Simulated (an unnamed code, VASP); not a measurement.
**Si2GeC3: VASP beside the unnamed code**

The input INCAR:

```
SYSTEM = Si2GeC3
  ALGO = Normal
  EDIFF = 1E-7
  EDIFFG = -0.04
  ENCUT = 600
  GGA = PE
  IBRION = 2
  ISIF = 3
  ISMEAR = 0
  LASPH = .TRUE.
  LCHARG = .FALSE.
  LREAL = .FALSE.
  LWAVE = .FALSE.
  NELM = 60
  NSW = 90
  PREC = Accurate
  SIGMA = 0.1
```

The input KPOINTS:

```
k-points
0
G
  6 6 2
  0 0 0
```

POSCAR

```
Si2GeC3
1.0
    3.0253672700      0.0000000000      0.0000000000
    0.0000000000      3.0253672700      0.0000000000
    0.0000000000      0.0000000000      9.0449654300
Si Ge C
2 1 3
Direct
    0.0000000000      0.0000000000      0.3342649900
    0.0000000000      0.0000000000      0.6657350100
    0.0000000000      0.0000000000      0.0000000000
    0.5000000000      0.5000000000      0.1837450000
    0.5000000000      0.5000000000      0.5000000000
    0.5000000000      0.5000000000      0.8162550000
```

Input for the unnamed code:

```yaml
crystal:
  lattice:
    - [3.02536727, 0.0, 0.0]
    - [0.0, 3.02536727, 0.0]
    - [0.0, 0.0, 9.04496543]
  atoms:
    - { symbol: Si, position: [0.0, 0.0, 0.33426499] }
    - { symbol: Si, position: [0.0, 0.0, 0.66573501] }
    - { symbol: Ge, position: [0.0, 0.0, 0.0] }
    - { symbol: C, position: [0.5, 0.5, 0.183745] }
    - { symbol: C, position: [0.5, 0.5, 0.5] }
    - { symbol: C, position: [0.5, 0.5, 0.816255] }
basis:
  ecutwfc: 420
kpoints:
  mp_grid: { grid: [6, 6, 2] }
hamiltonian:
  xc: pbe
scf:
  occupations: { method: gaussian, width: 0.1 }
  lower_state_search: "off"
output:
  forces: true
  stress: true
  eigenvalues: true
relax:
  adjacent_minimum: "off"
  f_tol: 0.04
  max_steps: 70
  cell: { stress_tol: 0.4 }
```

Change from the starting cell: species swapped into the Al3Ni2Pt type (P4/mmm, No. 123).

Alike in both runs: task relaxation of cell and atoms; functional PBE; k mesh 6 × 6 × 2; occupations gaussian, width 0.1 eV; no spin polarisation.

|  | VASP | unnamed code |
| --- | --- | --- |
| version | VASP 6.6.1 | unnamed code |
| potentials or method | VASP PAW PBE potentials, release 64 (Si, Ge_d, C), cutoff 600 eV | scalar-relativistic, plane waves, PAW |
| valence electrons in the cell | 34 | 34 |

The unnamed code gave:

```
gap on the k mesh at the Fermi level, each at its own relaxed structure (eV) : none
relaxed volume (Å³/atom)                                                     : 11.63
relaxed cell length with the largest relative difference (Å)                 : 2.807
```

Q: What did VASP give for the same quantities?

A: gap on the k mesh at the Fermi level, each at its own relaxed structure (eV): none; relaxed volume (Å³/atom): 11.58; relaxed cell length with the largest relative difference (Å): 2.802.

A gap of «none» marks a metal or a gap that the smearing closes.

Noted on VASP's run: the volume moved by over 15 %; too few bands were computed for a metal, which touches its energy and stress.

Run times:

|  | VASP | unnamed code |
| --- | --- | --- |
| wall time | not given | 43 s |
| run on | 1 core | 1 thread |
| processor | Intel Xeon 6975P-C | Arm Neoverse V1 |
| launch command | `mpirun -np 1 vasp_std > vasp.out` | `dft run input.yaml --threads 1 --pin off --max-ram 2560MiB --backend cpu --events-out ev --progress --plain --runs-dir out` |

Each run was timed once on a shared host, so it is rough. The unnamed code's time covers its whole relaxation, of 15 steps. The unnamed code was a development build.
